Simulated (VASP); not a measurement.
# H2W8C8N in VASP: single point with PBE

Aim: the single point of H2W8C8N with PBE.

Program: VASP 6.6.1. These are calculated values, not measurements. Logs are shortened: lines on timing, memory, paths and dates and some standing lists are left out, and cuts for length are marked.

## (1) The cell of the first run

The cell holds a slab with vacuum, 19 atoms: a = 5.803 Å, b = 5.803 Å, c = 17.258 Å, α = 90.00°, β = 90.00°, γ = 120.00°.

## (2) Single point, PBE

File INCAR:

```
  PREC = Accurate
  ENCUT = 520
  EDIFF = 1E-7
  ISMEAR = -1
  SIGMA = 0.1
  LREAL = Auto
  LASPH = True
  NELM = 60
  ALGO = Normal
  ISIF = 2
  LWAVE = False
  LCHARG = True
  GGA = PE
  LELF = True
  LVHAR = True
  NBANDS = 90
```

File KPOINTS:

```
Automatic mesh
0
Gamma
  2 2 1
```

File POSCAR:

```
H2W8C8N
1.0
    5.8031600000      0.0000000000      0.0000000000
   -2.9015800000      5.0256840000      0.0000000000
    0.0000000000      0.0000000000     17.2580050000
W C N H
8 8 1 2
Direct
    0.0000000000      0.0000000000      0.0579441000
    0.0038897202      0.0072154288      0.2253039400
    0.0000000000      0.5000000000      0.0579441000
    0.0069377259      0.5048435366      0.2223775413
    0.5000000000      0.0000000000      0.0579441000
    0.5009419163      0.0019943516      0.2253646097
    0.5000000000      0.5000000000      0.0579441000
    0.4980929860      0.5043310454      0.2222878861
    0.3304549455      0.1654713662      0.1339060525
    0.3475685656      0.1835232987      0.2888894793
    0.3327796053      0.6655122708      0.1335085821
    0.3360203927      0.6708288125      0.2904412070
    0.8349193645      0.1655699056      0.1339207434
    0.8361237028      0.1839760719      0.2887477072
    0.8341039858      0.6681411432      0.1352423364
    0.8223307974      0.6443793538      0.2971715873
   -0.0982590325     -0.1938080294      0.3582714124
   -0.2194290920     -0.1294039075      0.3813378105
    0.0861602955     -0.1256467763      0.3825908302
```

Potentials or basis: VASP PAW PBE potentials, release 64 (W_sv, C, N, H).

Started as:

```
$ cat potpaw_PBE.64/W_sv/POTCAR potpaw_PBE.64/C/POTCAR potpaw_PBE.64/N/POTCAR potpaw_PBE.64/H/POTCAR > POTCAR
$ mpirun -np 1 vasp_std > vasp.out
```

OUTCAR:

```text
PREC = Accurate
   ENCUT = 520
   EDIFF = 1E-7
   ISMEAR = -1
   LREAL = Auto
   LASPH = True
   NELM = 60
   ISIF = 2
   GGA = PE

 ion  position               nearest neighbor table
   1  0.000  0.000  0.058-   9 2.12  13 2.12  15 2.14   2 2.89   5 2.90   5 2.90   3 2.90   3 2.90
                             7 2.90   7 2.90
   2  0.004  0.007  0.225-  10 2.05  14 2.05  16 2.21   9 2.28  13 2.28  15 2.31  17 2.51   8 2.88
                             4 2.88   1 2.89   6 2.90   6 2.90   4 2.92   8 2.93
   3  0.000  0.500  0.058-  11 2.12  13 2.13  15 2.14   4 2.84   7 2.90   7 2.90   5 2.90   1 2.90
                             1 2.90   5 2.90
   4  0.007  0.505  0.222-  14 1.98  12 2.03  16 2.08  11 2.24  15 2.26  13 2.29   3 2.84   8 2.85
                             6 2.88   2 2.88   2 2.92   6 2.93   8 2.95
   5  0.500  0.000  0.058-  11 2.13  13 2.13   9 2.13   6 2.89   1 2.90   1 2.90   3 2.90   7 2.90
                             7 2.90   3 2.90
   6  0.501  0.002  0.225-  12 2.01  14 2.01  10 2.01  13 2.30   9 2.30  11 2.32   4 2.88   8 2.88
                             5 2.89   2 2.90   2 2.90   8 2.92   4 2.93
   7  0.500  0.500  0.058-  11 2.12   9 2.13  15 2.14   8 2.84   3 2.90   3 2.90   5 2.90   5 2.90
                             1 2.90   1 2.90
   8  0.498  0.504  0.222-  10 1.98  12 2.03  16 2.08  11 2.25  15 2.26   9 2.29   7 2.84   4 2.85
                             2 2.88   6 2.88   6 2.92   2 2.93   4 2.95
   9  0.330  0.165  0.134-   1 2.12   7 2.13   5 2.13   2 2.28   8 2.29   6 2.30
  10  0.348  0.184  0.289-   8 1.98   6 2.01   2 2.05
  11  0.333  0.666  0.134-   7 2.12   3 2.12   5 2.13   4 2.24   8 2.25   6 2.32
  12  0.336  0.671  0.290-   6 2.01   8 2.03   4 2.03
  13  0.835  0.166  0.134-   1 2.12   3 2.13   5 2.13   2 2.28   4 2.29   6 2.30
  14  0.836  0.184  0.289-   4 1.98   6 2.01   2 2.05
  15  0.834  0.668  0.135-   1 2.14   3 2.14   7 2.14   8 2.26   4 2.26   2 2.31
  16  0.822  0.644  0.297-  17 1.33   4 2.08   8 2.08   2 2.21
  17  0.902  0.806  0.358-  19 1.03  18 1.03  16 1.33   2 2.51
  18  0.781  0.871  0.381-  17 1.03
  19  0.086  0.874  0.383-  17 1.03

  LATTYP: Found a hexagonal cell.
 ALAT       =     5.8031600000
 C/A-ratio  =     2.9738978419

  Lattice vectors:

 A1 = (   5.8031600000,   0.0000000000,   0.0000000000)
 A2 = (  -2.9015800000,   5.0256840000,   0.0000000000)
 A3 = (   0.0000000000,   0.0000000000,  17.2580050000)

Analysis of symmetry for initial positions (statically):
=====================================================================
 Subroutine PRICEL returns:
 Original cell was already a primitive cell.

 Routine SETGRP: Setting up the symmetry group for a
 hexagonal supercell.

 Subroutine GETGRP returns: Found  1 space group operations
 (whereof  1 operations were pure point group operations)
 out of a pool of 24 trial point group operations.

The static configuration has the point symmetry C_1 .

Analysis of symmetry for dynamics (positions and initial velocities):
=====================================================================
 Subroutine PRICEL returns:
 Original cell was already a primitive cell.

 Routine SETGRP: Setting up the symmetry group for a
 hexagonal supercell.

 Subroutine GETGRP returns: Found  1 space group operations
 (whereof  1 operations were pure point group operations)
 out of a pool of 24 trial point group operations.

The dynamic configuration has the point symmetry C_1 .

 Subroutine INISYM returns: Found  1 space group operations
 (whereof  1 operations are pure point group operations),
 and found     1 'primitive' translations

----------------------------------------------------------------------------------------

                                     Primitive cell

  volume of cell :     503.3271

  direct lattice vectors                    reciprocal lattice vectors
     5.803160000  0.000000000  0.000000000     0.172319908  0.099488945  0.000000000
    -2.901580000  5.025684000  0.000000000     0.000000000  0.198977890  0.000000000
     0.000000000  0.000000000 17.258005000     0.000000000  0.000000000  0.057944125

  length of vectors
     5.803160000  5.803160015 17.258005000     0.198977891  0.198977890  0.057944125

  position of ions in fractional coordinates (direct lattice)
     0.000000000  0.000000000  0.057944100
     0.003889720  0.007215429  0.225303940
     0.000000000  0.500000000  0.057944100
     0.006937726  0.504843537  0.222377541
     0.500000000  0.000000000  0.057944100
     0.500941916  0.001994352  0.225364610
[... 11 lines left out ...]
     0.780570908  0.870596093  0.381337810
     0.086160296  0.874353224  0.382590830

  ion indices of the primitive-cell ions
   primitive index   ion index
                 1           1
                 2           2
                 3           3
                 4           4
                 5           5
                 6           6
[... 11 lines left out ...]
                18          18
                19          19

----------------------------------------------------------------------------------------

 KPOINTS: Automatic mesh

Automatic generation of k-mesh.
 Grid dimensions read from file:
 generate k-points for:    2    2    1

 Generating k-lattice:

  Cartesian coordinates                     Fractional coordinates (reciprocal lattice)
     0.086159954  0.049744473  0.000000000     0.500000000  0.000000000  0.000000000
     0.000000000  0.099488945  0.000000000     0.000000000  0.500000000  0.000000000
     0.000000000  0.000000000  0.057944125     0.000000000  0.000000000  1.000000000

  Length of vectors
     0.099488945  0.099488945  0.057944125

  Shift w.r.t. Gamma in fractional coordinates (k-lattice)
     0.000000000  0.000000000  0.000000000

 Subroutine IBZKPT returns following result:
 ===========================================

 Found      4 irreducible k-points:

 Following reciprocal coordinates:
            Coordinates               Weight
  0.000000  0.000000  0.000000      1.000000
  0.500000 -0.000000  0.000000      1.000000
  0.000000  0.500000  0.000000      1.000000
  0.500000  0.500000  0.000000      1.000000
   k-points           NKPTS =      4   k-points in BZ     NKDIM =      4   number of bands    NBANDS=     90
   number of dos      NEDOS =    301   number of ions     NIONS =     19
   total plane-waves  NPLWV = 294912
   dimension x,y,z NGX =    48 NGY =   48 NGZ =  128
   dimension x,y,z NGXF=    96 NGYF=   96 NGZF=  256
   ions per type =               8   8   1   2
   NGX,Y,Z   is equivalent  to a cutoff of  13.75, 13.75, 12.33 a.u.
   NGXF,Y,Z  is equivalent  to a cutoff of  27.50, 27.50, 24.66 a.u.
 SYSTEM =  unknown system
   PREC   = accura    normal or accurate (medium, high low for compatibility)
   ISTART =      0    job   : 0-new  1-cont  2-samecut
   ICHARG =      2    charge: 1-file 2-atom 10-const
   ISPIN  =      1    spin polarized calculation?
   LNONCOLLINEAR =      F non collinear calculations
   LSORBIT =      F    spin-orbit coupling
   LASPH  =      T    aspherical Exc in radial PAW
   ENCUT  =  520.0 eV  38.22 Ry    6.18 a.u.  10.79 10.79 32.09*2*pi/ulx,y,z
   NELM   =     60;   NELMIN=  2; NELMDL= -5     # of ELM steps
   EDIFF  = 0.1E-06   stopping-criterion for ELM
   LREAL  =      T    real-space projection
   EDIFFG = 0.1E-05   stopping-criterion for IOM
   NSW    =      0    number of steps for IOM
   IBRION =     -1    ionic relax: 0-MD 1-quasi-New 2-CG
   NFREE  =      0    steps in history (QN), initial steepest desc. (CG)
   ISIF   =      2    stress and relaxation
   ISYM   =      2    0-nonsym 1-usesym 2-fastsym
   POTIM  = 0.5000    time-step for ionic-motion
   TEBEG  =    0.0;   TEEND  =   0.0 temperature during run
   PSTRESS=    0.0 pullay stress
   NELECT =     151.0000    total number of electrons
   NUPDOWN=      -1.0000    fix difference up-down
   EMIN   =  10.00;   EMAX   =-10.00  energy-range for DOS
   EFERMI =   0.00;   METHOD = LEGACY
   ISMEAR =    -1;   SIGMA  =   0.10  broadening in eV -4-tet -1-fermi 0-gaus
   EFERMI_NEDOS =   21; number of points for ismear=-14 and -15
   IALGO  =     38    algorithm
   IMIX   =      4    mixing-type and parameters
     AMIX     =   0.40;   BMIX     =  1.00
     AMIX_MAG =   1.60;   BMIX_MAG =  1.00
  volume/ion in A,a.u.               =      26.49       178.77
  Fermi-wavevector in a.u.,A,eV,Ry     =   1.095932  2.071012 16.341516  1.201068
  Thomas-Fermi vector in A             =   2.232265
   LORBIT       =      0    0 simple, 1 ext, 2 COOP (PROOUT), +10 PAW based schemes
   GGA     = PE    functional components
[... 5 lines left out ...]
 non-spin polarized calculation
  energy-cutoff  :      520.00
  volume of cell :      503.33
 maximum number of plane-waves:     13568
 NGX is ok and might be reduce to    48

 number of electron     150.9999998 magnetization

 Free energy of the ion-electron system (eV)
  ---------------------------------------------------
  ext. energy  EPLUGINS =         0.00000000
  ---------------------------------------------------
  free energy    TOTEN  =      -180.12905298 eV

  energy without entropy =     -179.89216712  energy(sigma->0) =     -180.01061005

 E-fermi :   1.2059     XC(G=0):  -6.0209

 val. band max:        1.1221723346   @ k =   0.0000   0.0000   0.0000
 cond. band min:       1.2639018011   @ k =   0.0000   0.0000   0.0000
 fundamental gap:      0.1417294666
 Fermi energy:         1.2058824706

 k-point     1 :       0.0000    0.0000    0.0000
  band No.  band energies     occupation
      1     -73.0455      2.00000
      2     -72.9438      2.00000
      3     -72.8957      2.00000
      4     -72.8785      2.00000
      5     -72.8704      2.00000
      6     -72.7531      2.00000
[... 79 lines left out ...]
     86       3.6069      0.00000
     87       4.3044      0.00000

 k-point     2 :       0.5000   -0.0000    0.0000
  band No.  band energies     occupation
      1     -73.0440      2.00000
      2     -72.9242      2.00000
      3     -72.9086      2.00000
      4     -72.8795      2.00000
      5     -72.8762      2.00000
      6     -72.7515      2.00000
[... 79 lines left out ...]
     86       2.9864      0.00000
     87       3.1529      0.00000

 k-point     3 :       0.0000    0.5000    0.0000
  band No.  band energies     occupation
      1     -73.0442      2.00000
      2     -72.9266      2.00000
      3     -72.8992      2.00000
      4     -72.8923      2.00000
      5     -72.8704      2.00000
      6     -72.7484      2.00000
[... 79 lines left out ...]
     86       2.9927      0.00000
     87       3.1137      0.00000

 k-point     4 :       0.5000    0.5000    0.0000
  band No.  band energies     occupation
      1     -73.0440      2.00000
      2     -72.9242      2.00000
      3     -72.9086      2.00000
      4     -72.8797      2.00000
      5     -72.8761      2.00000
      6     -72.7515      2.00000
[... 79 lines left out ...]
     86       2.9828      0.00000
     87       3.1600      0.00000
 [bands above 87 left out]

------------------------ aborting loop because EDIFF is reached ----------------------------------------

  FORCE on cell =-STRESS in cart. coord.  units (eV):
  Direction    XX          YY          ZZ          XY          YZ          ZX
  --------------------------------------------------------------------------------------
  -------------------------------------------------------------------------------------
  Total        5.3517980      8.5909623      0.7561443     -0.0179416      0.0752721     -0.0510613
  in kB       17.0356998     27.3465209      2.4069384     -0.0571111      0.2396040     -0.1625371
  external PRESSURE =      15.5963864 kB  Pullay stress =       0.0000000 kB

 VOLUME and BASIS-vectors are now :
 -----------------------------------------------------------------------------
  energy-cutoff  :      520.00
  volume of cell :      503.33
      direct lattice vectors                 reciprocal lattice vectors
     5.803160000  0.000000000  0.000000000     0.172319908  0.099488945  0.000000000
    -2.901580000  5.025684000  0.000000000     0.000000000  0.198977890  0.000000000
     0.000000000  0.000000000 17.258005000     0.000000000  0.000000000  0.057944125

 POSITION                                       TOTAL-FORCE (eV/Angst)
 -----------------------------------------------------------------------------------
      0.00000      0.00000      1.00000        -0.009758     -0.092205      0.267167
      0.00164      0.03626      3.88830        -0.032272     -0.033944     -0.021417
     -1.45079      2.51284      1.00000        -0.183969      0.063278     -0.188270
     -1.42458      2.53718      3.83779        -0.017088      0.014520     -0.024264
      2.90158      0.00000      1.00000         0.002778     -0.052584     -0.056588
      2.90126      0.01002      3.88934         0.030553     -0.021377     -0.034621
[... 11 lines left out ...]
      2.00367      4.37534      6.58113         0.026836     -0.024901     -0.021118
     -2.03700      4.39422      6.60275        -0.002220     -0.056518     -0.068023
 -----------------------------------------------------------------------------------
    total drift:                               -0.001383      0.002788     -0.015886

  FREE ENERGIE OF THE ION-ELECTRON SYSTEM (eV)
  ---------------------------------------------------
  free  energy   TOTEN  =      -180.1290529846 eV

  energy  without entropy=     -179.8921671160  energy(sigma->0) =     -180.01061005
```

Wall time 12 min (1 thread of Oxide Virtual Turin-like, shared host); peak memory 0.63 GiB.

What came out:

```
Free energy            : -180.1291 eV
Largest force          : 0.283 eV/Å
Band gap on the k mesh : zero (an odd number of electrons rules out a gap without spin polarisation)
```

Forces in eV/Å, atoms in the order of the input:
```
W   -0.010 -0.092  0.267
W   -0.032 -0.034 -0.021
W   -0.184  0.063 -0.188
W   -0.017  0.015 -0.024
W    0.003 -0.053 -0.057
W    0.031 -0.021 -0.035
W    0.186  0.068 -0.199
W    0.014  0.050 -0.002
C    0.004 -0.006 -0.009
C    0.010  0.022  0.076
C    0.002  0.000 -0.022
C   -0.012  0.001  0.107
C    0.008 -0.006 -0.010
C    0.003 -0.007  0.090
C    0.004  0.004 -0.010
C    0.023 -0.033 -0.011
N   -0.058  0.110  0.137
H    0.027 -0.025 -0.021
H   -0.002 -0.057 -0.068
```

Caveat: the k points lie up to 0.63 Å⁻¹ apart, too coarse for converged energies and pressures of a metal; there is no dipole correction, which matters where the two faces differ; spin-orbit coupling is left out, which moves the levels of the heavy elements; an odd number of electrons without spin polarisation forces a metal; a magnetic or distorted state may lie lower.

The gap in the log of VASP goes by the Fermi energy; the results here count the filled bands.